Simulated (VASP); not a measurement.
# BN (P6_3/mmc) in VASP: notebook

Aim: see how the results for BN move with the level of theory and the settings. Levels: r2SCAN, PBE, LDA. Tasks: single point.

All numbers are computed with VASP 6.6.1; they aren't measurements. Logs are shortened: lines on timing, memory, paths and dates and some standing lists are left out, and cuts for length are marked.

### 1 The cell of the first run

The structure is hexagonal, space group P6_3/mmc (No. 194). Conventional cell: a = 2.491 Å, b = 2.491 Å, c = 4.001 Å, α = 90.00°, β = 90.00°, γ = 120.00°. Within 2.3 Å of B (site symmetry -3m) lie 6 N at 1.75 Å and 2 B at 2.00 Å. N (site symmetry -6m2) has 6 B at 1.75 Å within 2.3 Å.

### 2 Single point, r2SCAN

POSCAR reads:

```
BN
1.0
    2.4913353502      0.0000000000      0.0000000000
   -1.2456676751      2.1575597026      0.0000000000
    0.0000000000      0.0000000000      4.0010591828
B N
2 2
Direct
    0.0000000000      0.0000000000      0.0000000000
    0.0000000000      0.0000000000      0.5000000000
    0.3333333333      0.6666666667      0.2500000000
    0.6666666667      0.3333333333      0.7500000000
```

INCAR.step1 reads:

```
PREC = Accurate
ENCUT = 660
ISMEAR = 0
SIGMA = 0.01
LREAL = False
LASPH = True
NELM = 120
NBANDS = 16
GGA = PE
ALGO = Normal
EDIFF = 1E-5
LWAVE = True
LCHARG = False
GGA_COMPAT = False
```

INCAR.step2 reads:

```
PREC = Accurate
ENCUT = 660
EDIFF = 1E-6
ISMEAR = 0
SIGMA = 0.01
LREAL = False
LASPH = True
NELM = 120
ALGO = Normal
ISIF = 2
LWAVE = False
LCHARG = False
METAGGA = R2SCAN
LMIXTAU = True
NBANDS = 16
ISTART = 1
GGA_COMPAT = False
```

KPOINTS reads:

```
regular mesh
0
Gamma
  6 6 2
```

Potentials or basis: VASP PAW PBE potentials, release 64 (B, N).

On the command line:

```sh
$ cat potpaw_PBE.64/B/POTCAR potpaw_PBE.64/N/POTCAR > POTCAR
$ cp INCAR.step1 INCAR
$ mpirun -np 1 vasp_std > vasp.out
$ cp INCAR.step2 INCAR
$ mpirun -np 1 vasp_std > vasp.out
```

OUTCAR:

```text
PREC = Accurate
   ENCUT = 660
   EDIFF = 1E-6
   ISMEAR = 0
   LREAL = False
   LASPH = True
   NELM = 120
   ISIF = 2
   METAGGA = R2SCAN
   ISTART = 1

 ion  position               nearest neighbor table
   1  0.000  0.000  0.000-   3 1.75   4 1.75   3 1.75   4 1.75   4 1.75   3 1.75   2 2.00   2 2.00

   2  0.000  0.000  0.500-   3 1.75   4 1.75   3 1.75   4 1.75   4 1.75   3 1.75   1 2.00   1 2.00

   3  0.333  0.667  0.250-   1 1.75   2 1.75   1 1.75   2 1.75   1 1.75   2 1.75
   4  0.667  0.333  0.750-   1 1.75   2 1.75   1 1.75   2 1.75   1 1.75   2 1.75

  LATTYP: Found a hexagonal cell.
 ALAT       =     2.4913353502
 C/A-ratio  =     1.6059898088

  Lattice vectors:

 A1 = (   2.4913353502,   0.0000000000,   0.0000000000)
 A2 = (  -1.2456676751,   2.1575597026,   0.0000000000)
 A3 = (   0.0000000000,   0.0000000000,   4.0010591828)

Analysis of symmetry for initial positions (statically):
=====================================================================
 Subroutine PRICEL returns:
 Original cell was already a primitive cell.

 Routine SETGRP: Setting up the symmetry group for a
 hexagonal supercell.

 Subroutine GETGRP returns: Found 24 space group operations
 (whereof 12 operations were pure point group operations)
 out of a pool of 24 trial point group operations.

The static configuration has the point symmetry D_3d.
 The point group associated with its full space group is D_6h.

Analysis of symmetry for dynamics (positions and initial velocities):
=====================================================================
 Subroutine PRICEL returns:
 Original cell was already a primitive cell.

 Routine SETGRP: Setting up the symmetry group for a
 hexagonal supercell.

 Subroutine GETGRP returns: Found 24 space group operations
 (whereof 12 operations were pure point group operations)
 out of a pool of 24 trial point group operations.

The dynamic configuration has the point symmetry D_3d.
 The point group associated with its full space group is D_6h.

 Subroutine INISYM returns: Found 24 space group operations
 (whereof 12 operations are pure point group operations),
 and found     1 'primitive' translations

----------------------------------------------------------------------------------------

                                     Primitive cell

  volume of cell :      21.5065

  direct lattice vectors                    reciprocal lattice vectors
     2.491335350  0.000000000  0.000000000     0.401391166  0.231743297  0.000000000
    -1.245667675  2.157559703  0.000000000     0.000000000  0.463486595  0.000000000
     0.000000000  0.000000000  4.001059183     0.000000000  0.000000000  0.249933819

  length of vectors
     2.491335350  2.491335350  4.001059183     0.463486595  0.463486595  0.249933819

  position of ions in fractional coordinates (direct lattice)
     0.000000000  0.000000000  0.000000000
     0.000000000  0.000000000  0.500000000
     0.333333333  0.666666667  0.250000000
     0.666666667  0.333333333  0.750000000

  ion indices of the primitive-cell ions
   primitive index   ion index
                 1           1
                 2           2
                 3           3
                 4           4

----------------------------------------------------------------------------------------

 KPOINTS: regular mesh

Automatic generation of k-mesh.
 Grid dimensions read from file:
 generate k-points for:    6    6    2

 Generating k-lattice:

  Cartesian coordinates                     Fractional coordinates (reciprocal lattice)
     0.066898528  0.038623883  0.000000000     0.166666667  0.000000000  0.000000000
     0.000000000  0.077247766  0.000000000     0.000000000  0.166666667  0.000000000
     0.000000000  0.000000000  0.124966909     0.000000000  0.000000000  0.500000000

  Length of vectors
     0.077247766  0.077247766  0.124966909

  Shift w.r.t. Gamma in fractional coordinates (k-lattice)
     0.000000000  0.000000000  0.000000000

 Subroutine IBZKPT returns following result:
 ===========================================

 Found     14 irreducible k-points:

 Following reciprocal coordinates:
            Coordinates               Weight
  0.000000  0.000000  0.000000      1.000000
  0.166667  0.000000  0.000000      6.000000
  0.333333  0.000000  0.000000      6.000000
  0.500000  0.000000  0.000000      3.000000
  0.166667  0.166667  0.000000      6.000000
  0.333333  0.166667  0.000000     12.000000
  0.333333  0.333333  0.000000      2.000000
  0.000000  0.000000  0.500000      1.000000
  0.166667  0.000000  0.500000      6.000000
  0.333333  0.000000  0.500000      6.000000
  0.500000  0.000000  0.500000      3.000000
  0.166667  0.166667  0.500000      6.000000
  0.333333  0.166667  0.500000     12.000000
  0.333333  0.333333  0.500000      2.000000
   k-points           NKPTS =     14   k-points in BZ     NKDIM =     14   number of bands    NBANDS=     16
   number of dos      NEDOS =    301   number of ions     NIONS =      4
   total plane-waves  NPLWV =  20736
   dimension x,y,z NGX =    24 NGY =   24 NGZ =   36
   dimension x,y,z NGXF=    48 NGYF=   48 NGZF=   72
   ions per type =               2   2
   NGX,Y,Z   is equivalent  to a cutoff of  16.02, 16.02, 14.96 a.u.
   NGXF,Y,Z  is equivalent  to a cutoff of  32.03, 32.03, 29.92 a.u.
 SYSTEM =  unknown system
   PREC   = accura    normal or accurate (medium, high low for compatibility)
   ISTART =      1    job   : 0-new  1-cont  2-samecut
   ICHARG =      0    charge: 1-file 2-atom 10-const
   ISPIN  =      1    spin polarized calculation?
   LNONCOLLINEAR =      F non collinear calculations
   LSORBIT =      F    spin-orbit coupling
   LASPH  =      T    aspherical Exc in radial PAW
   ENCUT  =  660.0 eV  48.51 Ry    6.96 a.u.   5.22  5.22  8.38*2*pi/ulx,y,z
   NELM   =    120;   NELMIN=  2; NELMDL=  0     # of ELM steps
   EDIFF  = 0.1E-05   stopping-criterion for ELM
   LREAL  =      F    real-space projection
   EDIFFG = 0.1E-04   stopping-criterion for IOM
   NSW    =      0    number of steps for IOM
   IBRION =     -1    ionic relax: 0-MD 1-quasi-New 2-CG
   NFREE  =      0    steps in history (QN), initial steepest desc. (CG)
   ISIF   =      2    stress and relaxation
   ISYM   =      2    0-nonsym 1-usesym 2-fastsym
   POTIM  = 0.5000    time-step for ionic-motion
   TEBEG  =    0.0;   TEEND  =   0.0 temperature during run
   PSTRESS=    0.0 pullay stress
   NELECT =      16.0000    total number of electrons
   NUPDOWN=      -1.0000    fix difference up-down
   EMIN   =  10.00;   EMAX   =-10.00  energy-range for DOS
   EFERMI =   0.00;   METHOD = LEGACY
   ISMEAR =     0;   SIGMA  =   0.01  broadening in eV -4-tet -1-fermi 0-gaus
   EFERMI_NEDOS =   21; number of points for ismear=-14 and -15
   IALGO  =     38    algorithm
   IMIX   =      4    mixing-type and parameters
     AMIX     =   0.40;   BMIX     =  1.00
     AMIX_MAG =   1.60;   BMIX_MAG =  1.00
  volume/ion in A,a.u.               =       5.38        36.28
  Fermi-wavevector in a.u.,A,eV,Ry     =   1.483400  2.803219 29.939272  2.200474
  Thomas-Fermi vector in A             =   2.597066
   LORBIT       =      0    0 simple, 1 ext, 2 COOP (PROOUT), +10 PAW based schemes
   METAGGA = R2SCAN    functional components
   LHFCALC =     F    Hartree Fock is set to
   AEXX    =    0.0000 exact exchange contribution
   IVDW    =     0    specifies the selected vdW correction
   LEPSILON=     F    determine dielectric tensor
   LRPA    =     F    only Hartree local field effects (RPA)
 non-spin polarized calculation
 Gauss-broadening in eV      SIGMA  =   0.01
  energy-cutoff  :      660.00
  volume of cell :       21.51
 maximum number of plane-waves:       844
 NGX is ok and might be reduce to    24
   NGX = 11   NGY = 11   NGZ = 17

 number of electron      15.9999999 magnetization

 Free energy of the ion-electron system (eV)
  ---------------------------------------------------
  ext. energy  EPLUGINS =         0.00000000
  ---------------------------------------------------
  free energy    TOTEN  =       -30.80753776 eV

  energy without entropy =      -30.80753776  energy(sigma->0) =      -30.80753776

 E-fermi :  10.2160     XC(G=0): -14.6201

 val. band max:       10.0634701672   @ k =   0.1667   0.0000   0.0000
 cond. band min:      11.8583431356   @ k =   0.3333   0.3333   0.0000
 fundamental gap:      1.7948729684
 Fermi energy:        10.2160293675

 k-point     1 :       0.0000    0.0000    0.0000
  band No.  band energies     occupation
      1     -13.4242      2.00000
      2      -8.1225      2.00000
      3      -2.6656      2.00000
      4       8.6057      2.00000
      5       8.6057      2.00000
      6       9.3429      2.00000
[... 8 lines left out ...]
     15      26.2154      0.00000
     16      26.3373      0.00000

 k-point     2 :       0.1667    0.0000    0.0000
  band No.  band energies     occupation
      1     -12.7120      2.00000
      2      -7.4808      2.00000
      3      -2.0324      2.00000
      4       4.6711      2.00000
      5       6.6649      2.00000
      6       7.5977      2.00000
[... 8 lines left out ...]
     15      24.6923      0.00000
     16      25.9859      0.00000

 k-point     3 :       0.3333    0.0000    0.0000
  band No.  band energies     occupation
      1     -10.6470      2.00000
      2      -5.9705      2.00000
      3      -0.2735      2.00000
      4      -0.2428      2.00000
      5       3.4084      2.00000
      6       4.8181      2.00000
[... 8 lines left out ...]
     15      24.1374      0.00000
     16      26.9494      0.00000
[... 172 lines left out ...]
 k-point    13 :       0.3333    0.1667    0.5000
  band No.  band energies     occupation
      1      -7.2612      2.00000
      2      -7.2612      2.00000
      3      -1.2334      2.00000
      4      -1.2334      2.00000
      5       2.7767      2.00000
      6       2.7767      2.00000
[... 8 lines left out ...]
     15      26.1534      0.00000
     16      26.1534      0.00000

 k-point    14 :       0.3333    0.3333    0.5000
  band No.  band energies     occupation
      1      -5.9907      2.00000
      2      -5.9907      2.00000
      3      -1.0356      2.00000
      4      -1.0356      2.00000
      5      -0.2626      2.00000
      6      -0.2626      2.00000
[... 8 lines left out ...]
     15      27.1996      0.00000
     16      27.1996      0.00000

------------------------ aborting loop because EDIFF is reached ----------------------------------------

  FORCE on cell =-STRESS in cart. coord.  units (eV):
  Direction    XX          YY          ZZ          XY          YZ          ZX
  --------------------------------------------------------------------------------------
  -------------------------------------------------------------------------------------
  Total        0.0637294      0.0637294      0.2073981      0.0000000     -0.0000000      0.0000000
  in kB        4.7476690      4.7476690     15.4506030      0.0000000     -0.0000000      0.0000000
  external PRESSURE =       8.3153137 kB  Pullay stress =       0.0000000 kB

 VOLUME and BASIS-vectors are now :
 -----------------------------------------------------------------------------
  energy-cutoff  :      660.00
  volume of cell :       21.51
      direct lattice vectors                 reciprocal lattice vectors
     2.491335350  0.000000000  0.000000000     0.401391166  0.231743297  0.000000000
    -1.245667675  2.157559703  0.000000000     0.000000000  0.463486595  0.000000000
     0.000000000  0.000000000  4.001059183     0.000000000  0.000000000  0.249933819

 POSITION                                       TOTAL-FORCE (eV/Angst)
 -----------------------------------------------------------------------------------
      0.00000      0.00000      0.00000         0.000000      0.000000     -0.000000
      0.00000      0.00000      2.00053        -0.000000      0.000000     -0.000000
     -0.00000      1.43837      1.00026         0.000000      0.000000      0.000000
      1.24567      0.71919      3.00079        -0.000000      0.000000      0.000000
 -----------------------------------------------------------------------------------
    total drift:                               -0.000000      0.000000     -0.000000

  FREE ENERGIE OF THE ION-ELECTRON SYSTEM (eV)
  ---------------------------------------------------
  free  energy   TOTEN  =       -30.8075377585 eV

  energy  without entropy=      -30.8075377585  energy(sigma->0) =      -30.80753776
```

It took 19 s on 1 thread of Intel Xeon 6975P-C (Granite Rapids), shared host; peak memory 0.15 GiB.

Results:

| Quantity | Value |
| --- | --- |
| Free energy | -30.8075 eV |
| Pressure | 0.8 GPa |
| Band gap on the k mesh | 1.79 eV, indirect (least direct gap 6.03 eV) |

Stress tensor (GPa, compression positive):
```
0.47 0.00 0.00
0.00 0.47 0.00
0.00 0.00 1.55
```

Caveat: the k points lie up to 0.79 Å⁻¹ apart; the PAW data sets were made with another functional, which shifts forces and pressure a little. A k mesh can miss the band edges.

### 3 Single point, PBE

INCAR reads:

```
SYSTEM = BN
ALGO = Normal
EDIFF = 1E-6
ENCUT = 600
GGA = PE
GGA_COMPAT = .False.
ISIF = 2
ISMEAR = 0
LASPH = .True.
LCHARG = .True.
LELF = .True.
LREAL = .False.
LVHAR = .True.
LWAVE = .False.
NBANDS = 16
NELM = 120
PREC = Accurate
SIGMA = 0.01
```

KPOINTS reads:

```
k-points
0
Gamma
  9 9 4
  0 0 0
```

POSCAR is that of step 2.

Potentials or basis: VASP PAW PBE potentials, release 64 (B, N).

On the command line:

```sh
$ cat potpaw_PBE.64/B/POTCAR potpaw_PBE.64/N/POTCAR > POTCAR
$ mpirun -np 1 vasp_std > vasp.out
```

Run time: 5.9 s. Hardware: 1 thread of Intel Xeon 6975P-C (Granite Rapids), shared host; peak memory 0.11 GiB.

Results (log left out):

| Quantity | Value |
| --- | --- |
| Free energy | -27.8493 eV |
| Pressure | 4.3 GPa |
| Band gap on the k mesh | 1.61 eV, indirect (least direct gap 5.38 eV) |

Stress tensor (GPa, compression positive):
```
3.61 0.00 0.00
0.00 3.61 0.00
0.00 0.00 5.76
```

Levels at points of the mesh, in eV from the valence-band top:
```
           k point  band 4  band 5  band 6  band 7  band 8  band 9  band 10  band 11  band 12  band 13
(0.00, 0.00, 0.00)   -1.42   -1.42   -0.64   -0.64   -0.15    5.85     8.19     8.38     8.38     8.70
(0.00, 0.00, 0.50)   -5.99   -0.92   -0.92   -0.92   -0.92    7.12     7.12     7.83     7.83     7.83
```

A k mesh can miss the band edges.

### 4 Single point, LDA

INCAR reads:

```
PREC = Accurate ; ENCUT = 600
EDIFF = 1E-6 ; ISMEAR = 0
SIGMA = 0.01 ; LREAL = F
LASPH = T ; NELM = 120
ALGO = Normal ; ISIF = 2
LWAVE = F ; LCHARG = T
LELF = T ; LVHAR = T
NBANDS = 16 ; GGA_COMPAT = F
```

KPOINTS reads:

```
Automatic mesh
0
Gamma
  9 9 4
```

POSCAR is that of step 3.

Potentials or basis: VASP PAW LDA potentials, release 64 (B, N).

On the command line:

```sh
$ cat potpaw_LDA.64/B/POTCAR potpaw_LDA.64/N/POTCAR > POTCAR
$ mpirun -np 1 vasp_std > vasp.out
```

It took 6.6 s on 1 thread of Intel Xeon 6975P-C (Granite Rapids), shared host; peak memory 0.1 GiB.

Results (log left out):

```yaml
Free_energy: -31.8553 eV
Pressure: -9.6 GPa
Band_gap_on_the_k_mesh: 1.71 eV, indirect (least direct gap 5.38 eV)
```

Stress tensor (GPa, compression positive):
```
-10.89   0.00   0.00
  0.00 -10.89   0.00
  0.00   0.00  -6.99
```

Levels at points of the mesh, in eV from the valence-band top:
```csv
k point,band 6,band 7,band 8,band 9,band 10,band 11
"(0.00, 0.00, 0.00)",-0.64,-0.64,-0.17,5.90,8.20,8.20
"(0.00, 0.00, 0.50)",-0.93,-0.93,-0.93,7.20,7.20,7.68
```

### 5 Overview

| level | potentials or basis | k mesh | cutoff (eV) | gap on the mesh (eV) | pressure (GPa) |
| --- | --- | --- | --- | --- | --- |
| r2SCAN | VASP PAW PBE potentials, release 64 (B, N) | 6 × 6 × 2 | 660 | 1.79 | 0.8 |
| PBE | VASP PAW PBE potentials, release 64 (B, N) | 9 × 9 × 4 | 600 | 1.61 | 4.3 |
| LDA | VASP PAW LDA potentials, release 64 (B, N) | 9 × 9 × 4 | 600 | 1.71 | -9.6 |

Alike in all rows: task single point; no spin polarisation; cell as given; smearing gaussian 0.01 eV.

Caveats: some runs use coarse meshes; the PAW data sets were made with another functional, which shifts forces and pressure a little (some runs).

Total energies depend on the potentials used, so only differences within one code and one set of settings carry meaning.
